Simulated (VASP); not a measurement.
# BiN (P4/nmm) in VASP: notebook

The runs below take BiN through single point, with PBE.

Everything below comes from runs of VASP 6.6.1. Logs are shortened: lines on timing, memory, paths and dates and some standing lists are left out, and cuts for length are marked.

## (1) The cell of the first run

Symmetry: P4/nmm, No. 129, tetragonal system. The conventional cell has a = 4.059 Å, b = 4.059 Å, c = 5.665 Å, α = 90.00°, β = 90.00°, γ = 90.00°. Bi (site symmetry 4mm) has 4 N at 2.31 Å within 3.1 Å. Within 3.1 Å of N (site symmetry -4m2) lie 4 Bi at 2.31 Å and 4 N at 2.87 Å.

## (2) Single point, PBE (23.33 Å³/atom)

INCAR

```
  PREC = Accurate
  ENCUT = 520
  EDIFF = 1E-6
  ISMEAR = 0
  SIGMA = 0.05
  LREAL = F
  LASPH = T
  NELM = 60
  ALGO = Normal
  ISIF = 2
  LWAVE = F
  LCHARG = F
  GGA = PE
  NBANDS = 28
```

KPOINTS

```
Automatic mesh
0
Gamma
  8 8 6
```

POSCAR

```
BiN
1.0
    4.0591498340      0.0000000000      0.0000000000
    0.0000000000      4.0591498340      0.0000000000
    0.0000000000      0.0000000000      5.6645695658
Bi N
2 2
Direct
    0.5000000000      0.0000000000      0.1958133150
    0.0000000000      0.5000000000      0.8041866850
    0.0000000000      0.0000000000      0.0000000000
    0.5000000000      0.5000000000      0.0000000000
```

Potentials or basis: VASP PAW PBE potentials, release 64 (Bi_d, N).

Command:

```
$ cat potpaw_PBE.64/Bi_d/POTCAR potpaw_PBE.64/N/POTCAR > POTCAR
$ mpirun -np 1 vasp_std > vasp.out
```

OUTCAR:

```text
PREC = Accurate
   ENCUT = 520
   EDIFF = 1E-6
   ISMEAR = 0
   LREAL = F
   LASPH = T
   NELM = 60
   ISIF = 2
   GGA = PE

 ion  position               nearest neighbor table
   1  0.500  0.000  0.196-   3 2.31   4 2.31   4 2.31   3 2.31   2 3.63   2 3.63   2 3.63   2 3.63

   2  0.000  0.500  0.804-   3 2.31   4 2.31   3 2.31   4 2.31   1 3.63   1 3.63   1 3.63   1 3.63

   3  0.000  0.000  0.000-   1 2.31   2 2.31   2 2.31   1 2.31
   4  0.500  0.500  0.000-   1 2.31   2 2.31   1 2.31   2 2.31

  LATTYP: Found a simple tetragonal cell.
 ALAT       =     4.0591498340
 C/A-ratio  =     1.3955063985

  Lattice vectors:

 A1 = (   4.0591498340,   0.0000000000,   0.0000000000)
 A2 = (   0.0000000000,   4.0591498340,   0.0000000000)
 A3 = (   0.0000000000,   0.0000000000,   5.6645695658)

Analysis of symmetry for initial positions (statically):
=====================================================================
 Subroutine PRICEL returns:
 Original cell was already a primitive cell.

 Routine SETGRP: Setting up the symmetry group for a
 simple tetragonal supercell.

 Subroutine GETGRP returns: Found 16 space group operations
 (whereof  8 operations were pure point group operations)
 out of a pool of 16 trial point group operations.

The static configuration has the point symmetry D_2d.
 The point group associated with its full space group is D_4h.

Analysis of symmetry for dynamics (positions and initial velocities):
=====================================================================
 Subroutine PRICEL returns:
 Original cell was already a primitive cell.

 Routine SETGRP: Setting up the symmetry group for a
 simple tetragonal supercell.

 Subroutine GETGRP returns: Found 16 space group operations
 (whereof  8 operations were pure point group operations)
 out of a pool of 16 trial point group operations.

The dynamic configuration has the point symmetry D_2d.
 The point group associated with its full space group is D_4h.

 Subroutine INISYM returns: Found 16 space group operations
 (whereof  8 operations are pure point group operations),
 and found     1 'primitive' translations

----------------------------------------------------------------------------------------

                                     Primitive cell

  volume of cell :      93.3334

  direct lattice vectors                    reciprocal lattice vectors
     4.059149834  0.000000000  0.000000000     0.246357006  0.000000000  0.000000000
     0.000000000  4.059149834  0.000000000     0.000000000  0.246357006  0.000000000
     0.000000000  0.000000000  5.664569566     0.000000000  0.000000000  0.176535920

  length of vectors
     4.059149834  4.059149834  5.664569566     0.246357006  0.246357006  0.176535920

  position of ions in fractional coordinates (direct lattice)
     0.500000000  0.000000000  0.195813315
     0.000000000  0.500000000  0.804186685
     0.000000000  0.000000000  0.000000000
     0.500000000  0.500000000  0.000000000

  ion indices of the primitive-cell ions
   primitive index   ion index
                 1           1
                 2           2
                 3           3
                 4           4

----------------------------------------------------------------------------------------

 KPOINTS: Automatic mesh

Automatic generation of k-mesh.
 Grid dimensions read from file:
 generate k-points for:    8    8    6

 Generating k-lattice:

  Cartesian coordinates                     Fractional coordinates (reciprocal lattice)
     0.030794626  0.000000000  0.000000000     0.125000000  0.000000000  0.000000000
     0.000000000  0.030794626  0.000000000     0.000000000  0.125000000  0.000000000
     0.000000000  0.000000000  0.029422653     0.000000000  0.000000000  0.166666667

  Length of vectors
     0.030794626  0.030794626  0.029422653

  Shift w.r.t. Gamma in fractional coordinates (k-lattice)
     0.000000000  0.000000000  0.000000000

 Subroutine IBZKPT returns following result:
 ===========================================

 Found     60 irreducible k-points:

 Following reciprocal coordinates:
            Coordinates               Weight
  0.000000  0.000000  0.000000      1.000000
  0.125000  0.000000  0.000000      4.000000
  0.250000  0.000000  0.000000      4.000000
  0.375000  0.000000  0.000000      4.000000
  0.500000  0.000000  0.000000      2.000000
  0.125000  0.125000  0.000000      4.000000
[... 16 lines left out ...]
  0.375000  0.125000  0.166667     16.000000
  0.500000  0.125000  0.166667      8.000000
 [... further k-points ...]
   k-points           NKPTS =     60   k-points in BZ     NKDIM =     60   number of bands    NBANDS=     28
   number of dos      NEDOS =    301   number of ions     NIONS =      4
   total plane-waves  NPLWV =  37800
   dimension x,y,z NGX =    30 NGY =   30 NGZ =   42
   dimension x,y,z NGXF=    60 NGYF=   60 NGZF=   84
   ions per type =               2   2
   NGX,Y,Z   is equivalent  to a cutoff of  12.29, 12.29, 12.33 a.u.
   NGXF,Y,Z  is equivalent  to a cutoff of  24.57, 24.57, 24.65 a.u.
 SYSTEM =  unknown system
   PREC   = accura    normal or accurate (medium, high low for compatibility)
   ISTART =      0    job   : 0-new  1-cont  2-samecut
   ICHARG =      2    charge: 1-file 2-atom 10-const
   ISPIN  =      1    spin polarized calculation?
   LNONCOLLINEAR =      F non collinear calculations
   LSORBIT =      F    spin-orbit coupling
   LASPH  =      T    aspherical Exc in radial PAW
   ENCUT  =  520.0 eV  38.22 Ry    6.18 a.u.   7.55  7.55 10.53*2*pi/ulx,y,z
   NELM   =     60;   NELMIN=  2; NELMDL= -5     # of ELM steps
   EDIFF  = 0.1E-05   stopping-criterion for ELM
   LREAL  =      F    real-space projection
   EDIFFG = 0.1E-04   stopping-criterion for IOM
   NSW    =      0    number of steps for IOM
   IBRION =     -1    ionic relax: 0-MD 1-quasi-New 2-CG
   NFREE  =      0    steps in history (QN), initial steepest desc. (CG)
   ISIF   =      2    stress and relaxation
   ISYM   =      2    0-nonsym 1-usesym 2-fastsym
   POTIM  = 0.5000    time-step for ionic-motion
   TEBEG  =    0.0;   TEEND  =   0.0 temperature during run
   PSTRESS=    0.0 pullay stress
   NELECT =      40.0000    total number of electrons
   NUPDOWN=      -1.0000    fix difference up-down
   EMIN   =  10.00;   EMAX   =-10.00  energy-range for DOS
   EFERMI =   0.00;   METHOD = LEGACY
   ISMEAR =     0;   SIGMA  =   0.05  broadening in eV -4-tet -1-fermi 0-gaus
   EFERMI_NEDOS =   21; number of points for ismear=-14 and -15
   IALGO  =     38    algorithm
   IMIX   =      4    mixing-type and parameters
     AMIX     =   0.40;   BMIX     =  1.00
     AMIX_MAG =   1.60;   BMIX_MAG =  1.00
  volume/ion in A,a.u.               =      23.33       157.46
  Fermi-wavevector in a.u.,A,eV,Ry     =   1.234286  2.332462 20.727958  1.523462
  Thomas-Fermi vector in A             =   2.368982
   LORBIT       =      0    0 simple, 1 ext, 2 COOP (PROOUT), +10 PAW based schemes
   GGA     = PE    functional components
   LHFCALC =     F    Hartree Fock is set to
   AEXX    =    0.0000 exact exchange contribution
   IVDW    =     0    specifies the selected vdW correction
   LEPSILON=     F    determine dielectric tensor
   LRPA    =     F    only Hartree local field effects (RPA)
 non-spin polarized calculation
 Gauss-broadening in eV      SIGMA  =   0.05
  energy-cutoff  :      520.00
  volume of cell :       93.33
 maximum number of plane-waves:      2549
   NGX = 15   NGY = 15   NGZ = 21

 number of electron      40.0000004 magnetization

 Free energy of the ion-electron system (eV)
  ---------------------------------------------------
  ext. energy  EPLUGINS =         0.00000000
  ---------------------------------------------------
  free energy    TOTEN  =       -21.95893871 eV

  energy without entropy =      -21.95763076  energy(sigma->0) =      -21.95828474

 E-fermi :   5.1509     XC(G=0):  -9.1279

 val. band max:        5.1505600145   @ k =   0.5000   0.5000   0.0000
 cond. band min:       5.2107200018   @ k =   0.1250   0.0000   0.3333
 fundamental gap:      0.0601599872
 Fermi energy:         5.1508627497

 k-point     1 :       0.0000    0.0000    0.0000
  band No.  band energies     occupation
      1     -17.6157      2.00000
      2     -17.5217      2.00000
      3     -17.5217      2.00000
      4     -17.4941      2.00000
      5     -17.4646      2.00000
      6     -17.4617      2.00000
[... 20 lines left out ...]
     27      11.8969      0.00000
     28      12.3984      0.00000

 k-point     2 :       0.1250    0.0000    0.0000
  band No.  band energies     occupation
      1     -17.6111      2.00000
      2     -17.5207      2.00000
      3     -17.5150      2.00000
      4     -17.4903      2.00000
      5     -17.4688      2.00000
      6     -17.4670      2.00000
[... 20 lines left out ...]
     27      12.5094      0.00000
     28      12.6279      0.00000

 k-point     3 :       0.2500    0.0000    0.0000
  band No.  band energies     occupation
      1     -17.5991      2.00000
      2     -17.5180      2.00000
      3     -17.4976      2.00000
      4     -17.4900      2.00000
      5     -17.4824      2.00000
      6     -17.4782      2.00000
[... 20 lines left out ...]
     27      12.6961      0.00000
     28      13.9066      0.00000

 k-point     4 :       0.3750    0.0000    0.0000
  band No.  band energies     occupation
      1     -17.5813      2.00000
      2     -17.5235      2.00000
      3     -17.5134      2.00000
      4     -17.4957      2.00000
      5     -17.4799      2.00000
      6     -17.4570      2.00000
[... 578 lines left out ...]
     27      12.7724      0.00000
     28      14.2121      0.00000

 k-point    23 :       0.3750    0.1250    0.1667
  band No.  band energies     occupation
      1     -17.5853      2.00000
      2     -17.5379      2.00000
      3     -17.5039      2.00000
      4     -17.4828      2.00000
      5     -17.4779      2.00000
      6     -17.4555      2.00000
[... 20 lines left out ...]
     27      12.6722      0.00000
     28      13.6059      0.00000

 k-point    24 :       0.5000    0.1250    0.1667
  band No.  band energies     occupation
      1     -17.5650      2.00000
      2     -17.5650      2.00000
      3     -17.4953      2.00000
      4     -17.4953      2.00000
      5     -17.4650      2.00000
      6     -17.4650      2.00000
[... 20 lines left out ...]
     27      12.9195      0.00000
     28      12.9195      0.00000

 [... further k-points ...]
[... 5 lines left out ...]
  --------------------------------------------------------------------------------------
  -------------------------------------------------------------------------------------
  Total       -0.2639064     -0.2639064     -0.2435003      0.0000000      0.0000000      0.0000000
  in kB       -4.5302624     -4.5302624     -4.1799686      0.0000000      0.0000000      0.0000000
  external PRESSURE =      -4.4134978 kB  Pullay stress =       0.0000000 kB

 VOLUME and BASIS-vectors are now :
 -----------------------------------------------------------------------------
  energy-cutoff  :      520.00
  volume of cell :       93.33
      direct lattice vectors                 reciprocal lattice vectors
     4.059149834  0.000000000  0.000000000     0.246357006  0.000000000  0.000000000
     0.000000000  4.059149834  0.000000000     0.000000000  0.246357006  0.000000000
     0.000000000  0.000000000  5.664569566     0.000000000  0.000000000  0.176535920

 POSITION                                       TOTAL-FORCE (eV/Angst)
 -----------------------------------------------------------------------------------
      2.02957      0.00000      1.10920         0.000000     -0.000000      0.039448
      0.00000      2.02957      4.55537         0.000000     -0.000000     -0.039448
      0.00000      0.00000      0.00000         0.000000     -0.000000      0.000000
      2.02957      2.02957      0.00000         0.000000      0.000000      0.000000
 -----------------------------------------------------------------------------------
    total drift:                                0.000000      0.000000     -0.000000

  FREE ENERGIE OF THE ION-ELECTRON SYSTEM (eV)
  ---------------------------------------------------
  free  energy   TOTEN  =       -21.9589387107 eV

  energy  without entropy=      -21.9576307621  energy(sigma->0) =      -21.95828474
```

It took 1.9 min on 1 thread of Intel Xeon Platinum 8488C (Sapphire Rapids), shared host; peak memory 0.26 GiB.

What came out:

| Item | Value |
| --- | --- |
| Free energy | -21.9589 eV |
| Pressure | -0.4 GPa |
| Largest force | 0.039 eV/Å |
| Band gap on the k mesh | zero (bands 20 and 21 overlap by 0.34 eV) |

Forces in eV/Å, atoms in the order of the input:
```
Bi   0.000  0.000  0.039
Bi   0.000  0.000 -0.039
N    0.000  0.000  0.000
N    0.000  0.000  0.000
```

Levels at points of the mesh, in eV from the Fermi level:
```tsv
k point	band 17	band 18	band 19	band 20	band 21	band 22	band 23	band 24
(0.00, 0.00, 0.00)	-1.33	-1.33	-1.01	-0.42	0.69	1.72	3.89	3.89
(0.50, 0.00, 0.00)	-3.25	-3.25	-1.94	-1.94	2.39	2.39	5.19	5.19
(0.50, 0.50, 0.00)	-2.88	-2.88	0.00	0.00	1.13	1.13	3.83	3.83
(0.00, 0.00, 0.50)	-1.38	-1.38	-1.05	-1.01	-0.31	2.80	2.97	2.97
(0.50, 0.00, 0.50)	-3.32	-3.32	-1.23	-1.23	2.74	2.74	4.49	4.49
(0.50, 0.50, 0.50)	-3.17	-3.17	0.00	0.00	3.06	3.06	3.51	3.51
```

Caveat: spin-orbit coupling is left out, which moves the levels of the heavy elements; this functional lacks dispersion, which binds layers or chains, so the pressure and a relaxed spacing across them are unreliable.

## (3) Single point, PBE (23.99 Å³/atom)

This run uses another cell than the first one, of 23.99 Å³/atom.

INCAR

```
SYSTEM = BiN
ALGO     = Normal         ! electronic algorithm
EDIFF    = 1E-7           ! SCF threshold, eV
ENCUT    = 520            ! plane-wave cutoff, eV
GGA      = PE             ! functional
ISIF     = 2              ! what is computed and relaxed
ISMEAR   = 0              ! smearing method
LASPH    = .True.         ! aspherical terms in the spheres
LCHARG   = .False.        ! write CHGCAR
LREAL    = .False.        ! projectors in reciprocal space
LWAVE    = .False.        ! write WAVECAR
NBANDS   = 28             ! bands
NELM     = 60             ! most SCF steps
PREC     = Accurate       ! precision mode
SIGMA    = 0.05           ! smearing width, eV
```

KPOINTS

```
k-points
0
Gamma
  8 8 6
  0 0 0
```

POSCAR

```
BiN
1.0
    4.0597446693      0.0000000000      0.0000000000
    0.0000000000      4.0597446693      0.0000000000
    0.0000000000      0.0000000000      5.8216829080
Bi N
2 2
Direct
    0.5000000000      0.0000000000      0.1906317189
    0.0000000000      0.5000000000      0.8093682811
    0.0000000000      0.0000000000      0.0000000000
    0.5000000000      0.5000000000      0.0000000000
```

Potentials or basis: VASP PAW PBE potentials, release 64 (Bi_d, N).

Command:

```
$ cat potpaw_PBE.64/Bi_d/POTCAR potpaw_PBE.64/N/POTCAR > POTCAR
$ mpirun -np 1 vasp_std > vasp.out
```

Wall time 2.4 min (1 thread of Intel Xeon Platinum 8488C (Sapphire Rapids), shared host); peak memory 0.27 GiB.

Results (log left out):

| Quantity | Value |
| --- | --- |
| Free energy | -21.9505 eV |
| Pressure | -0.5 GPa |
| Largest force | 0.040 eV/Å |
| Band gap on the k mesh | zero (bands 20 and 21 overlap by 0.34 eV) |

Forces in eV/Å, atoms in the order of the input:
```
Bi   0.000  0.000  0.040
Bi   0.000  0.000 -0.040
N    0.000  0.000  0.000
N    0.000  0.000  0.000
```

Levels at points of the mesh, in eV from the Fermi level:
```csv
k point,band 18,band 19,band 20,band 21,band 22,band 23
"(0.00, 0.00, 0.00)",-1.33,-1.01,-0.41,0.66,1.53,3.81
"(0.50, 0.00, 0.00)",-3.27,-1.89,-1.89,2.38,2.38,5.06
"(0.50, 0.50, 0.00)",-2.91,0.00,0.00,1.24,1.24,3.87
"(0.00, 0.00, 0.50)",-1.37,-1.05,-0.99,-0.32,2.72,3.04
"(0.50, 0.00, 0.50)",-3.32,-1.27,-1.27,2.69,2.69,4.37
"(0.50, 0.50, 0.50)",-3.14,0.00,0.00,2.92,2.92,3.56
```

Caveat: spin-orbit coupling is left out, which moves the levels of the heavy elements; this functional lacks dispersion, which binds layers or chains, so the pressure and a relaxed spacing across them are unreliable.

The gap in the log of VASP goes by the Fermi energy; the results here count the filled bands.